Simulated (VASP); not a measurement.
# Sr2SeS (R-3m) in VASP: notebook

Sr2SeS is run at these levels: LDA; tasks: single point.

Everything below comes from runs of VASP 6.6.1. Logs are shortened: lines on timing, memory, paths and dates and some standing lists are left out, and cuts for length are marked.

## 1. The cell of the first run

Symmetry: R-3m, No. 166, trigonal system. Conventional cell: a = 3.792 Å, b = 3.792 Å, c = 18.437 Å, α = 90.00°, β = 90.00°, γ = 120.00°. Sr (site symmetry 3m) has 3 S at 2.64 Å and 3 Se at 2.71 Å within 3.5 Å. Se (site symmetry -3m) has 6 Sr at 2.71 Å within 3.6 Å. Within 3.5 Å of S (site symmetry -3m) lie 6 Sr at 2.64 Å.

## 2. Single point, LDA

Input file INCAR:

```
SYSTEM = Sr2SeS
  PREC = Accurate
  ENCUT = 520
  EDIFF = 1E-6
  ISMEAR = 0
  SIGMA = 0.01
  LREAL = .FALSE.
  LASPH = .TRUE.
  NELM = 100
  ALGO = Normal
  ISIF = 2
  LWAVE = .FALSE.
  LCHARG = .FALSE.
  NBANDS = 24
```

Input file KPOINTS:

```
Automatic mesh
0
G
  6 6 6
  0 0 0
```

Input file POSCAR:

```
Sr2SeS
1.0
    1.8961077616      1.0947197647      6.1456563139
   -1.8961077616      1.0947197647      6.1456563139
    0.0000000000     -2.1894352149      6.1456570824
Sr Se S
2 1 1
Direct
    0.2467428230      0.2467428230      0.2467428230
    0.7532571770      0.7532571770      0.7532571770
    0.0000000000      0.0000000000      0.0000000000
    0.5000000000      0.5000000000      0.5000000000
```

Potentials or basis: VASP PAW LDA potentials, release 64 (Sr_sv, Se, S).

Run with:

```sh
cat potpaw_LDA.64/Sr_sv/POTCAR potpaw_LDA.64/Se/POTCAR potpaw_LDA.64/S/POTCAR > POTCAR
mpirun -np 1 vasp_std > vasp.out
```

OUTCAR:

```text
SYSTEM = Sr2SeS
   PREC = Accurate
   ENCUT = 520
   EDIFF = 1E-6
   ISMEAR = 0
   LREAL = .FALSE.
   LASPH = .TRUE.
   NELM = 100
   ISIF = 2

 ion  position               nearest neighbor table
   1  0.247  0.247  0.247-   4 2.64   4 2.64   4 2.64   3 2.71   3 2.71   3 2.71   2 3.68   2 3.68
                             2 3.68   2 3.87   2 3.87   2 3.87
   2  0.753  0.753  0.753-   4 2.64   4 2.64   4 2.64   3 2.71   3 2.71   3 2.71   1 3.68   1 3.68
                             1 3.68   1 3.87   1 3.87   1 3.87
   3  0.000  0.000  0.000-   2 2.71   1 2.71   2 2.71   2 2.71   1 2.71   1 2.71
   4  0.500  0.500  0.500-   1 2.64   2 2.64   1 2.64   1 2.64   2 2.64   2 2.64

  LATTYP: Found a trigonal (rhomboedric) cell.
 ALAT       =     6.5240116137
 COS(alpha) =     0.8310623002

  Lattice vectors:

 A1 = (   1.8961077616,   1.0947197647,   6.1456563139)
 A2 = (  -1.8961077616,   1.0947197647,   6.1456563139)
 A3 = (   0.0000000000,  -2.1894352149,   6.1456570824)

Analysis of symmetry for initial positions (statically):
=====================================================================
 Subroutine PRICEL returns:
 Original cell was already a primitive cell.

 Routine SETGRP: Setting up the symmetry group for a
 trigonal (rhombohedral) supercell.

 Subroutine GETGRP returns: Found 12 space group operations
 (whereof 12 operations were pure point group operations)
 out of a pool of 12 trial point group operations.

The static configuration has the point symmetry D_3d.

Analysis of symmetry for dynamics (positions and initial velocities):
=====================================================================
 Subroutine PRICEL returns:
 Original cell was already a primitive cell.

 Routine SETGRP: Setting up the symmetry group for a
 trigonal (rhombohedral) supercell.

 Subroutine GETGRP returns: Found 12 space group operations
 (whereof 12 operations were pure point group operations)
 out of a pool of 12 trial point group operations.

The dynamic configuration has the point symmetry D_3d.

 Subroutine INISYM returns: Found 12 space group operations
 (whereof 12 operations are pure point group operations),
 and found     1 'primitive' translations

----------------------------------------------------------------------------------------

                                     Primitive cell

  volume of cell :      76.5394

  direct lattice vectors                    reciprocal lattice vectors
[... 92 lines left out ...]
   LREAL  =      F    real-space projection
   EDIFFG = 0.1E-04   stopping-criterion for IOM
   NSW    =      0    number of steps for IOM
   IBRION =     -1    ionic relax: 0-MD 1-quasi-New 2-CG
   NFREE  =      0    steps in history (QN), initial steepest desc. (CG)
   ISIF   =      2    stress and relaxation
   ISYM   =      2    0-nonsym 1-usesym 2-fastsym
   POTIM  = 0.5000    time-step for ionic-motion
   TEBEG  =    0.0;   TEEND  =   0.0 temperature during run
   PSTRESS=    0.0 pullay stress
   NELECT =      32.0000    total number of electrons
   NUPDOWN=      -1.0000    fix difference up-down
   EMIN   =  10.00;   EMAX   =-10.00  energy-range for DOS
   EFERMI =   0.00;   METHOD = LEGACY
   ISMEAR =     0;   SIGMA  =   0.01  broadening in eV -4-tet -1-fermi 0-gaus
   EFERMI_NEDOS =   21; number of points for ismear=-14 and -15
   IALGO  =     38    algorithm
   IMIX   =      4    mixing-type and parameters
     AMIX     =   0.40;   BMIX     =  1.00
     AMIX_MAG =   1.60;   BMIX_MAG =  1.00
  volume/ion in A,a.u.               =      19.13       129.13
  Fermi-wavevector in a.u.,A,eV,Ry     =   1.224136  2.313283 20.388468  1.498510
  Thomas-Fermi vector in A             =   2.359222
   LORBIT       =      0    0 simple, 1 ext, 2 COOP (PROOUT), +10 PAW based schemes
   GGA     = CA    functional components
   LHFCALC =     F    Hartree Fock is set to
   AEXX    =    0.0000 exact exchange contribution
   IVDW    =     0    specifies the selected vdW correction
   LEPSILON=     F    determine dielectric tensor
   LRPA    =     F    only Hartree local field effects (RPA)
 non-spin polarized calculation
 Gauss-broadening in eV      SIGMA  =   0.01
  energy-cutoff  :      520.00
  volume of cell :       76.54
 maximum number of plane-waves:      2078
 NGX is ok and might be reduce to    50

 number of electron      32.0000001 magnetization

 Free energy of the ion-electron system (eV)
  ---------------------------------------------------
  ext. energy  EPLUGINS =         0.00000000
  ---------------------------------------------------
  free energy    TOTEN  =       -18.27411494 eV

  energy without entropy =      -18.27411494  energy(sigma->0) =      -18.27411494

 E-fermi :   4.8981     XC(G=0): -11.0245

 val. band max:        4.8430780833   @ k =   0.0000   0.0000   0.0000
 cond. band min:       5.4483980999   @ k =   0.5000   0.5000   0.0000
 fundamental gap:      0.6053200166
 Fermi energy:         4.8981158726

 k-point     1 :       0.0000    0.0000    0.0000
  band No.  band energies     occupation
      1     -27.9382      2.00000
      2     -27.8116      2.00000
      3     -11.7634      2.00000
      4     -10.0781      2.00000
      5     -10.0781      2.00000
      6     -10.0103      2.00000
[... 637 lines left out ...]
     23      13.1526      0.00000
     24      13.4091      0.00000

 [... further k-points ...]

------------------------ aborting loop because EDIFF is reached ----------------------------------------

  FORCE on cell =-STRESS in cart. coord.  units (eV):
  Direction    XX          YY          ZZ          XY          YZ          ZX
  --------------------------------------------------------------------------------------
  -------------------------------------------------------------------------------------
  Total       19.5894803     19.5894803     19.5599682      0.0000000     -0.0000000      0.0000000
  in kB      410.0610824    410.0610824    409.4433154      0.0000000     -0.0000001      0.0000000
  external PRESSURE =     409.8551601 kB  Pullay stress =       0.0000000 kB

 VOLUME and BASIS-vectors are now :
 -----------------------------------------------------------------------------
  energy-cutoff  :      520.00
  volume of cell :       76.54
      direct lattice vectors                 reciprocal lattice vectors
     1.896107762  1.094719765  6.145656314     0.263698093  0.152246177  0.054238812
    -1.896107762  1.094719765  6.145656314    -0.263698093  0.152246177  0.054238812
     0.000000000 -2.189435215  6.145657082     0.000000000 -0.304492317  0.054238919

 POSITION                                       TOTAL-FORCE (eV/Angst)
 -----------------------------------------------------------------------------------
      0.00000      0.00000      4.54919         0.000000     -0.000000     -0.017227
      0.00000      0.00000     13.88778         0.000000      0.000000      0.017227
      0.00000      0.00000      0.00000         0.000000      0.000000     -0.000000
      0.00000      0.00000      9.21848         0.000000      0.000000      0.000000
 -----------------------------------------------------------------------------------
    total drift:                                0.000000      0.000000     -0.000000

  FREE ENERGIE OF THE ION-ELECTRON SYSTEM (eV)
  ---------------------------------------------------
  free  energy   TOTEN  =       -18.2741149423 eV

  energy  without entropy=      -18.2741149423  energy(sigma->0) =      -18.27411494
```

OSZICAR:

```text
N       E                     dE             d eps       ncg     rms          rms(c)
DAV:   1     0.170516370819E+03    0.17052E+03   -0.15635E+04  1536   0.125E+03
DAV:   2    -0.748996256907E+01   -0.17801E+03   -0.16654E+03  1936   0.272E+02
DAV:   3    -0.185861973014E+02   -0.11096E+02   -0.10991E+02  2488   0.557E+01
DAV:   4    -0.190186759033E+02   -0.43248E+00   -0.43206E+00  2152   0.914E+00
DAV:   5    -0.190252130804E+02   -0.65372E-02   -0.65368E-02  2280   0.115E+00    0.559E+01
DAV:   6    -0.183731147062E+02    0.65210E+00   -0.98263E-01  1864   0.461E+00    0.361E+01
DAV:   7    -0.183169594175E+02    0.56155E-01   -0.82041E-01  2232   0.455E+00    0.360E+00
DAV:   8    -0.182735159662E+02    0.43443E-01   -0.18978E-01  1840   0.213E+00    0.887E-01
DAV:   9    -0.182740885728E+02   -0.57261E-03   -0.83280E-03  2040   0.520E-01    0.282E-01
DAV:  10    -0.182741309370E+02   -0.42364E-04   -0.57669E-04  2144   0.125E-01    0.613E-02
DAV:  11    -0.182741143520E+02    0.16585E-04   -0.11155E-04  2072   0.587E-02    0.349E-02
DAV:  12    -0.182741152977E+02   -0.94570E-06   -0.18166E-05  1936   0.227E-02    0.201E-02
DAV:  13    -0.182741149423E+02    0.35539E-06   -0.15152E-06  1664   0.742E-03
   1 F= -.18274115E+02 E0= -.18274115E+02  d E =-.365203E-17
```

Run time: 1.9 min. Hardware: 1 thread of Intel Xeon Platinum 8259CL at 2.50GHz (Skylake/Cascade Lake), shared host; peak memory 0.3 GiB.

What came out:

```yaml
Free_energy: -18.2741 eV
Pressure: 41.0 GPa
Largest_force: 0.017 eV/Å
Band_gap_on_the_k_mesh: 0.61 eV (least direct gap 1.10 eV)
```

Forces on the atoms (eV/Å):
```
Sr   0.000  0.000 -0.017
Sr   0.000  0.000  0.017
Se   0.000  0.000  0.000
S    0.000  0.000  0.000
```

Caveat: the cell stands under pressure; semilocal functionals underestimate gaps, and a narrow one can read as zero.

## 3. Single point, LDA

This run uses another cell than the first one, of 20.23 Å³/atom.

Input file INCAR:

```
SYSTEM = Sr2SeS
  ALGO = Normal
  EDIFF = 1E-6
  ENCUT = 520
  ISIF = 2
  ISMEAR = 0
  LASPH = .True.
  LCHARG = .False.
  LREAL = .False.
  LWAVE = .False.
  NBANDS = 24
  NELM = 100
  PREC = Accurate
  SIGMA = 0.01
```

Input file KPOINTS:

```
k-points
0
Gamma
  6 6 6
  0 0 0
```

Input file POSCAR:

```
Sr2SeS
1.0
    1.9284403098      1.1133870017      6.2803704203
   -1.9284403098      1.1133870017      6.2803704203
    0.0000000000     -2.2267695943      6.2803712020
Sr Se S
2 1 1
Direct
    0.2468097929      0.2468097929      0.2468097929
    0.7531902071      0.7531902071      0.7531902071
    0.0000000000      0.0000000000      0.0000000000
    0.5000000000      0.5000000000      0.5000000000
```

Potentials or basis: VASP PAW LDA potentials, release 64 (Sr_sv, Se, S).

Run with:

```sh
cat potpaw_LDA.64/Sr_sv/POTCAR potpaw_LDA.64/Se/POTCAR potpaw_LDA.64/S/POTCAR > POTCAR
mpirun -np 1 vasp_std > vasp.out
```

It took 1.9 min on 1 thread of Intel Xeon Platinum 8259CL at 2.50GHz (Skylake/Cascade Lake), shared host; peak memory 0.3 GiB.

Results (log left out):

```yaml
Free_energy: -19.2477 eV
Pressure: 30.8 GPa
Largest_force: 0.012 eV/Å
Band_gap_on_the_k_mesh: 0.87 eV (least direct gap 1.39 eV)
```

Forces on the atoms (eV/Å):
```
Sr   0.000  0.000 -0.012
Sr   0.000  0.000  0.012
Se   0.000  0.000  0.000
S    0.000  0.000  0.000
```

Levels at points of the mesh, in eV from the valence-band top:
```
           k point  band 14  band 15  band 16  band 17  band 18  band 19
(0.00, 0.00, 0.00)    -0.07     0.00     0.00     3.47     3.47     3.55
(0.50, 0.00, 0.00)    -1.70    -1.64    -1.18     2.88     3.25     7.09
(0.50, 0.50, 0.00)    -1.68    -0.56    -0.52     0.87     5.49     6.50
(0.50, 0.50, 0.50)    -1.72    -0.99    -0.99     3.87     3.96     4.58
```

Caveat: the cell stands under pressure. A k mesh can miss the band edges.

## 4. Single point, LDA

This run uses another cell than the first one, of 21.65 Å³/atom.

Input file INCAR:

```
PREC = Accurate
ENCUT = 520
EDIFF = 1E-7
ISMEAR = 0
SIGMA = 0.01
LREAL = F
LASPH = T
NELM = 80
ALGO = Normal
ISIF = 2
LWAVE = F
LCHARG = F
GGA = CA
NBANDS = 24
```

Input file KPOINTS:

```
Automatic mesh
0
Gamma
  6 6 6
```

Input file POSCAR:

```
Sr2SeS
1.0
    1.9711757712      1.1380603674      6.4327072955
   -1.9711757712      1.1380603674      6.4327072955
    0.0000000000     -2.2761162189      6.4327080944
Sr Se S
2 1 1
Direct
    0.2469018444      0.2469018444      0.2469018444
    0.7530981556      0.7530981556      0.7530981556
    0.0000000000      0.0000000000      0.0000000000
    0.5000000000      0.5000000000      0.5000000000
```

Run with:

```sh
cat potpaw_LDA.64/Sr_sv/POTCAR potpaw_LDA.64/Se/POTCAR potpaw_LDA.64/S/POTCAR > POTCAR
mpirun -np 1 vasp_std > vasp.out
```

Run time: 2.9 min. Hardware: 1 thread of Intel Xeon Platinum 8259CL at 2.50GHz (Skylake/Cascade Lake), shared host; peak memory 0.34 GiB.

The run converged. Its results:

- Free energy: -20.1502 eV
- Pressure: 20.6 GPa
- Largest force: 0.014 eV/Å
- Band gap on the k mesh: 1.16 eV (least direct gap 1.71 eV)

Forces in eV/Å, atoms in the order of the input:
```
Sr   0.000  0.000 -0.014
Sr   0.000  0.000  0.014
Se   0.000  0.000  0.000
S    0.000  0.000  0.000
```

Levels at points of the mesh, in eV from the valence-band top:
| k point | band 14 | band 15 | band 16 | band 17 | band 18 | band 19 |
| --- | --- | --- | --- | --- | --- | --- |
| (0.00, 0.00, 0.00) | -0.08 | 0.00 | 0.00 | 3.63 | 3.63 | 3.67 |
| (0.50, 0.00, 0.00) | -1.57 | -1.55 | -1.07 | 3.02 | 3.35 | 6.88 |
| (0.50, 0.50, 0.00) | -1.73 | -0.60 | -0.55 | 1.16 | 5.37 | 6.43 |
| (0.50, 0.50, 0.50) | -1.54 | -0.85 | -0.85 | 3.92 | 4.00 | 4.67 |

Caveat: the cell stands under pressure.

## 5. Single point, LDA

This run uses another cell than the first one, of 23.68 Å³/atom.

Input file INCAR:

```
SYSTEM = Sr2SeS
  ALGO = Normal
  EDIFF = 1E-6
  ENCUT = 520
  ISIF = 2
  ISMEAR = 0
  LASPH = .True.
  LCHARG = .False.
  LREAL = .False.
  LWAVE = .False.
  NBANDS = 24
  NELM = 60
  PREC = Accurate
  SIGMA = 0.01
```

Input file KPOINTS:

```
k-points
0
Gamma
  6 6 6
  0 0 0
```

Input file POSCAR:

```
Sr2SeS
1.0
    2.0301586288      1.1721141830      6.6328651429
   -2.0301586288      1.1721141830      6.6328651429
    0.0000000000     -2.3442237095      6.6328659658
Sr Se S
2 1 1
Direct
    0.2469997097      0.2469997097      0.2469997097
    0.7530002903      0.7530002903      0.7530002903
    0.0000000000      0.0000000000      0.0000000000
    0.5000000000      0.5000000000      0.5000000000
```

Run with:

```sh
cat potpaw_LDA.64/Sr_sv/POTCAR potpaw_LDA.64/Se/POTCAR potpaw_LDA.64/S/POTCAR > POTCAR
mpirun -np 1 vasp_std > vasp.out
```

Wall time 2.7 min (1 thread of Intel Xeon Platinum 8259CL at 2.50GHz (Skylake/Cascade Lake), shared host); peak memory 0.33 GiB.

Results (log left out):

* Free energy: -20.9208 eV
* Pressure: 10.4 GPa
* Largest force: 0.010 eV/Å
* Band gap on the k mesh: 1.50 eV (least direct gap 2.06 eV)

Forces in eV/Å, atoms in the order of the input:
```
Sr   0.000  0.000 -0.010
Sr   0.000  0.000  0.010
Se   0.000  0.000  0.000
S    0.000  0.000  0.000
```

Levels at points of the mesh, in eV from the valence-band top:
```
           k point  band 12  band 13  band 14  band 15  band 16  band 17  band 18  band 19  band 20  band 21
(0.00, 0.00, 0.00)    -1.72    -1.72    -0.08     0.00     0.00     3.78     3.78     3.80     4.06     4.93
(0.50, 0.00, 0.00)    -2.38    -1.64    -1.43    -1.42    -0.94     3.16     3.45     6.58     7.06     7.39
(0.50, 0.50, 0.00)    -1.78    -1.71    -1.65    -0.62    -0.56     1.50     5.21     6.32     6.52     6.58
(0.50, 0.50, 0.50)    -1.95    -1.33    -1.33    -0.70    -0.70     3.96     4.01     4.73     4.73     5.11
```

Caveat: the cell stands under pressure. A k mesh can miss the band edges.

[end of part 1 of 2]
